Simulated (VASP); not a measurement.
# SiGe5 (P-4m2) in VASP: single point with PBE

Aim: the single point of SiGe5 with PBE.

All numbers are computed with VASP 6.6.1; they aren't measurements. Logs are shortened: lines on timing, memory, paths and dates and some standing lists are left out, and cuts for length are marked.

## Step 1: The cell of the first run

Symmetry: P-4m2, No. 115, tetragonal system. The conventional cell has a = 4.881 Å, b = 4.881 Å, c = 5.391 Å, α = 90.00°, β = 90.00°, γ = 90.00°. Within 3.2 Å of Si (site symmetry -4m2) lie 6 Ge at 2.45 to 2.70 Å. Ge (site symmetry 2mm) has 2 Si at 2.45 Å and 4 Ge at 2.74 to 2.92 Å within 3.2 Å. Within 3.8 Å of Ge (site symmetry -4m2) lie 2 Si at 2.70 Å and 16 Ge at 3.50 to 3.77 Å. Ge (site symmetry 2mm) has 6 Ge at 2.55 to 2.92 Å within 3.4 Å.

The cell was generated, and may not be a known phase.

## Step 2: Single point, PBE

INCAR

```
SYSTEM = SiGe5
PREC = Accurate
ENCUT = 500
EDIFF = 1E-6
ISMEAR = 0
SIGMA = 0.2
LREAL = .False.
LASPH = .True.
NELM = 120
ALGO = Normal
ISIF = 2
LWAVE = .False.
LCHARG = .True.
GGA = PE
LELF = .True.
LVHAR = .True.
NBANDS = 46
GGA_COMPAT = .False.
```

KPOINTS

```
regular mesh
0
Gamma
  4 4 3
  0 0 0
```

POSCAR

```
SiGe5
1.0
    4.8809559200      0.0000000000      0.0000000000
    0.0000000000      4.8809559200      0.0000000000
    0.0000000000      0.0000000000      5.3910807512
Si Ge
1 5
Direct
    0.5000000000      0.5000000000      0.0000000000
    0.0000000000      0.5000000000      0.0335283200
    0.5000000000      0.0000000000      0.9664716800
    0.5000000000      0.5000000000      0.5000000000
    0.0000000000      0.0000000000      0.2633757130
    0.0000000000      0.0000000000      0.7366242870
```

Potentials or basis: VASP PAW PBE potentials, release 64 (Si, Ge_d).

Started as:

```console
$ cat potpaw_PBE.64/Si/POTCAR potpaw_PBE.64/Ge_d/POTCAR > POTCAR
$ mpirun -np 1 vasp_std > vasp.out
```

OUTCAR:

```text
SYSTEM = SiGe5
   PREC = Accurate
   ENCUT = 500
   EDIFF = 1E-6
   ISMEAR = 0
   LREAL = .False.
   LASPH = .True.
   NELM = 120
   ISIF = 2
   GGA = PE

 ion  position               nearest neighbor table
   1  0.500  0.500  0.000-   2 2.45   3 2.45   3 2.45   2 2.45   4 2.70   4 2.70
   2  0.000  0.500  0.034-   1 2.45   1 2.45   5 2.74   5 2.74   6 2.92   6 2.92
   3  0.500  0.000  0.966-   1 2.45   1 2.45   6 2.74   6 2.74   5 2.92   5 2.92
   4  0.500  0.500  0.500-   1 2.70   1 2.70
   5  0.000  0.000  0.263-   6 2.55   2 2.74   2 2.74   6 2.84   3 2.92   3 2.92
   6  0.000  0.000  0.737-   5 2.55   3 2.74   3 2.74   5 2.84   2 2.92   2 2.92

  LATTYP: Found a simple tetragonal cell.
 ALAT       =     4.8809559200
 C/A-ratio  =     1.1045133043

  Lattice vectors:

 A1 = (   4.8809559200,   0.0000000000,   0.0000000000)
 A2 = (   0.0000000000,   4.8809559200,   0.0000000000)
 A3 = (   0.0000000000,   0.0000000000,   5.3910807512)

Analysis of symmetry for initial positions (statically):
=====================================================================
 Subroutine PRICEL returns:
 Original cell was already a primitive cell.

 Routine SETGRP: Setting up the symmetry group for a
 simple tetragonal supercell.

 Subroutine GETGRP returns: Found  8 space group operations
 (whereof  8 operations were pure point group operations)
 out of a pool of 16 trial point group operations.

The static configuration has the point symmetry D_2d.

Analysis of symmetry for dynamics (positions and initial velocities):
=====================================================================
 Subroutine PRICEL returns:
 Original cell was already a primitive cell.

 Routine SETGRP: Setting up the symmetry group for a
 simple tetragonal supercell.

 Subroutine GETGRP returns: Found  8 space group operations
 (whereof  8 operations were pure point group operations)
 out of a pool of 16 trial point group operations.

The dynamic configuration has the point symmetry D_2d.

 Subroutine INISYM returns: Found  8 space group operations
 (whereof  8 operations are pure point group operations),
 and found     1 'primitive' translations

----------------------------------------------------------------------------------------

                                     Primitive cell

  volume of cell :     128.4357

  direct lattice vectors                    reciprocal lattice vectors
     4.880955920  0.000000000  0.000000000     0.204877900  0.000000000  0.000000000
     0.000000000  4.880955920  0.000000000     0.000000000  0.204877900  0.000000000
     0.000000000  0.000000000  5.391080751     0.000000000  0.000000000  0.185491564

  length of vectors
     4.880955920  4.880955920  5.391080751     0.204877900  0.204877900  0.185491564

  position of ions in fractional coordinates (direct lattice)
     0.500000000  0.500000000  0.000000000
     0.000000000  0.500000000  0.033528320
     0.500000000  0.000000000  0.966471680
     0.500000000  0.500000000  0.500000000
     0.000000000  0.000000000  0.263375713
     0.000000000  0.000000000  0.736624287

  ion indices of the primitive-cell ions
   primitive index   ion index
                 1           1
                 2           2
                 3           3
                 4           4
                 5           5
                 6           6

----------------------------------------------------------------------------------------

 KPOINTS: regular mesh

Automatic generation of k-mesh.
 Grid dimensions read from file:
 generate k-points for:    4    4    3

 Generating k-lattice:

  Cartesian coordinates                     Fractional coordinates (reciprocal lattice)
     0.051219475  0.000000000  0.000000000     0.250000000  0.000000000  0.000000000
     0.000000000  0.051219475  0.000000000     0.000000000  0.250000000  0.000000000
     0.000000000  0.000000000  0.061830521     0.000000000  0.000000000  0.333333333

  Length of vectors
     0.051219475  0.051219475  0.061830521

  Shift w.r.t. Gamma in fractional coordinates (k-lattice)
     0.000000000  0.000000000  0.000000000

 Subroutine IBZKPT returns following result:
 ===========================================

 Found     12 irreducible k-points:

 Following reciprocal coordinates:
            Coordinates               Weight
  0.000000  0.000000  0.000000      1.000000
  0.250000  0.000000  0.000000      4.000000
  0.500000  0.000000  0.000000      2.000000
  0.250000  0.250000  0.000000      4.000000
  0.500000  0.250000  0.000000      4.000000
  0.500000  0.500000  0.000000      1.000000
  0.000000  0.000000  0.333333      2.000000
  0.250000  0.000000  0.333333      8.000000
  0.500000  0.000000  0.333333      4.000000
  0.250000  0.250000  0.333333      8.000000
  0.500000  0.250000  0.333333      8.000000
  0.500000  0.500000  0.333333      2.000000
   k-points           NKPTS =     12   k-points in BZ     NKDIM =     12   number of bands    NBANDS=     46
   number of dos      NEDOS =    301   number of ions     NIONS =      6
   total plane-waves  NPLWV =  51840
   dimension x,y,z NGX =    36 NGY =   36 NGZ =   40
   dimension x,y,z NGXF=    72 NGYF=   72 NGZF=   80
   ions per type =               1   5
   NGX,Y,Z   is equivalent  to a cutoff of  12.26, 12.26, 12.33 a.u.
   NGXF,Y,Z  is equivalent  to a cutoff of  24.52, 24.52, 24.67 a.u.
 SYSTEM =  SiGe5
   PREC   = accura    normal or accurate (medium, high low for compatibility)
   ISTART =      0    job   : 0-new  1-cont  2-samecut
   ICHARG =      2    charge: 1-file 2-atom 10-const
   ISPIN  =      1    spin polarized calculation?
   LNONCOLLINEAR =      F non collinear calculations
   LSORBIT =      F    spin-orbit coupling
   LASPH  =      T    aspherical Exc in radial PAW
   ENCUT  =  500.0 eV  36.75 Ry    6.06 a.u.   8.90  8.90  9.83*2*pi/ulx,y,z
   NELM   =    120;   NELMIN=  2; NELMDL= -5     # of ELM steps
   EDIFF  = 0.1E-05   stopping-criterion for ELM
   LREAL  =      F    real-space projection
   EDIFFG = 0.1E-04   stopping-criterion for IOM
   NSW    =      0    number of steps for IOM
   IBRION =     -1    ionic relax: 0-MD 1-quasi-New 2-CG
   NFREE  =      0    steps in history (QN), initial steepest desc. (CG)
   ISIF   =      2    stress and relaxation
   ISYM   =      2    0-nonsym 1-usesym 2-fastsym
   POTIM  = 0.5000    time-step for ionic-motion
   TEBEG  =    0.0;   TEEND  =   0.0 temperature during run
   PSTRESS=    0.0 pullay stress
   NELECT =      74.0000    total number of electrons
   NUPDOWN=      -1.0000    fix difference up-down
   EMIN   =  10.00;   EMAX   =-10.00  energy-range for DOS
   EFERMI =   0.00;   METHOD = LEGACY
   ISMEAR =     0;   SIGMA  =   0.20  broadening in eV -4-tet -1-fermi 0-gaus
   EFERMI_NEDOS =   21; number of points for ismear=-14 and -15
   IALGO  =     38    algorithm
   IMIX   =      4    mixing-type and parameters
     AMIX     =   0.40;   BMIX     =  1.00
     AMIX_MAG =   1.60;   BMIX_MAG =  1.00
  volume/ion in A,a.u.               =      21.41       144.45
  Fermi-wavevector in a.u.,A,eV,Ry     =   1.362250  2.574280 25.248678  1.855726
  Thomas-Fermi vector in A             =   2.488756
   LORBIT       =      0    0 simple, 1 ext, 2 COOP (PROOUT), +10 PAW based schemes
   GGA     = PE    functional components
   LHFCALC =     F    Hartree Fock is set to
   AEXX    =    0.0000 exact exchange contribution
   IVDW    =     0    specifies the selected vdW correction
   LEPSILON=     F    determine dielectric tensor
   LRPA    =     F    only Hartree local field effects (RPA)
 non-spin polarized calculation
 Gauss-broadening in eV      SIGMA  =   0.20
  energy-cutoff  :      500.00
  volume of cell :      128.44
 maximum number of plane-waves:      3292
 NGX is ok and might be reduce to    36

 number of electron      73.9999886 magnetization

 Free energy of the ion-electron system (eV)
  ---------------------------------------------------
  ext. energy  EPLUGINS =         0.00000000
  ---------------------------------------------------
  free energy    TOTEN  =       -25.08222239 eV

  energy without entropy =      -25.01073271  energy(sigma->0) =      -25.04647755

 E-fermi :   5.2893     XC(G=0): -10.3050

 val. band max:        5.2310263960   @ k =   0.2500   0.0000   0.0000
 cond. band min:       5.3163069503   @ k =   0.5000   0.0000   0.3333
 fundamental gap:      0.0852805543
 Fermi energy:         5.2893254725

 k-point     1 :       0.0000    0.0000    0.0000
  band No.  band energies     occupation
      1     -19.7593      2.00000
      2     -19.7591      2.00000
      3     -19.6766      2.00000
      4     -19.6766      2.00000
      5     -19.6625      2.00000
      6     -19.3572      2.00000
[... 38 lines left out ...]
     45      10.4494      0.00000
     46      10.7130      0.00000

 k-point     2 :       0.2500    0.0000    0.0000
  band No.  band energies     occupation
      1     -19.7592      2.00000
      2     -19.7591      2.00000
      3     -19.6766      2.00000
      4     -19.6765      2.00000
      5     -19.6624      2.00000
      6     -19.3564      2.00000
[... 38 lines left out ...]
     45       9.9927      0.00000
     46      10.8437      0.00000

 k-point     3 :       0.5000    0.0000    0.0000
  band No.  band energies     occupation
      1     -19.7591      2.00000
      2     -19.7590      2.00000
      3     -19.6766      2.00000
      4     -19.6765      2.00000
      5     -19.6623      2.00000
      6     -19.3555      2.00000
[... 38 lines left out ...]
     45       9.9833      0.00000
     46      11.7533      0.00000

 k-point     4 :       0.2500    0.2500    0.0000
  band No.  band energies     occupation
      1     -19.7592      2.00000
      2     -19.7590      2.00000
      3     -19.6766      2.00000
      4     -19.6765      2.00000
      5     -19.6623      2.00000
      6     -19.3557      2.00000
[... 332 lines left out ...]
     45      10.2919      0.00000
     46      10.5225      0.00000

 k-point    11 :       0.5000    0.2500    0.3333
  band No.  band energies     occupation
      1     -19.7592      2.00000
      2     -19.7588      2.00000
      3     -19.6766      2.00000
      4     -19.6765      2.00000
      5     -19.6618      2.00000
      6     -19.3124      2.00000
[... 38 lines left out ...]
     45       9.8217      0.00000
     46      10.6642      0.00000

 k-point    12 :       0.5000    0.5000    0.3333
  band No.  band energies     occupation
      1     -19.7593      2.00000
      2     -19.7587      2.00000
      3     -19.6766      2.00000
      4     -19.6766      2.00000
      5     -19.6617      2.00000
      6     -19.3129      2.00000
[... 38 lines left out ...]
     45       9.5691      0.00000
     46      10.4435      0.00000

------------------------ aborting loop because EDIFF is reached ----------------------------------------

  FORCE on cell =-STRESS in cart. coord.  units (eV):
  Direction    XX          YY          ZZ          XY          YZ          ZX
  --------------------------------------------------------------------------------------
  -------------------------------------------------------------------------------------
  Total       -0.0551527     -0.0551527      0.0025558      0.0000000      0.0000000      0.0000000
  in kB       -0.6880056     -0.6880056      0.0318829      0.0000000      0.0000000      0.0000000
  external PRESSURE =      -0.4480428 kB  Pullay stress =       0.0000000 kB

 VOLUME and BASIS-vectors are now :
 -----------------------------------------------------------------------------
  energy-cutoff  :      500.00
  volume of cell :      128.44
      direct lattice vectors                 reciprocal lattice vectors
     4.880955920  0.000000000  0.000000000     0.204877900  0.000000000  0.000000000
     0.000000000  4.880955920  0.000000000     0.000000000  0.204877900  0.000000000
     0.000000000  0.000000000  5.391080751     0.000000000  0.000000000  0.185491564

 POSITION                                       TOTAL-FORCE (eV/Angst)
 -----------------------------------------------------------------------------------
      2.44048      2.44048      0.00000         0.000000      0.000000     -0.000000
      0.00000      2.44048      0.18075         0.000000     -0.000000      0.025014
      2.44048      0.00000      5.21033        -0.000000     -0.000000     -0.025014
      2.44048      2.44048      2.69554         0.000000     -0.000000     -0.000000
      0.00000      0.00000      1.41988         0.000000     -0.000000     -0.020044
      0.00000      0.00000      3.97120         0.000000      0.000000      0.020044
 -----------------------------------------------------------------------------------
    total drift:                                0.000000      0.000000     -0.000000

  FREE ENERGIE OF THE ION-ELECTRON SYSTEM (eV)
  ---------------------------------------------------
  free  energy   TOTEN  =       -25.0822223946 eV

  energy  without entropy=      -25.0107327101  energy(sigma->0) =      -25.04647755
```

Wall time 80 s (1 thread of Intel Xeon 8481C, shared host); peak memory 0.23 GiB.

Results:

* Free energy: -25.0822 eV
* Pressure: 0.0 GPa
* Largest force: 0.025 eV/Å
* Band gap on the k mesh: zero (bands 37 and 38 overlap by 1.91 eV)

Forces in eV/Å, atoms in the order of the input:
```
Si   0.000  0.000  0.000
Ge   0.000  0.000  0.025
Ge   0.000  0.000 -0.025
Ge   0.000  0.000  0.000
Ge   0.000  0.000 -0.020
Ge   0.000  0.000  0.020
```

Caveat: the k points lie up to 0.39 Å⁻¹ apart, too coarse for converged energies and pressures of a metal.

The gap in the log of VASP goes by the Fermi energy; the results here count the filled bands.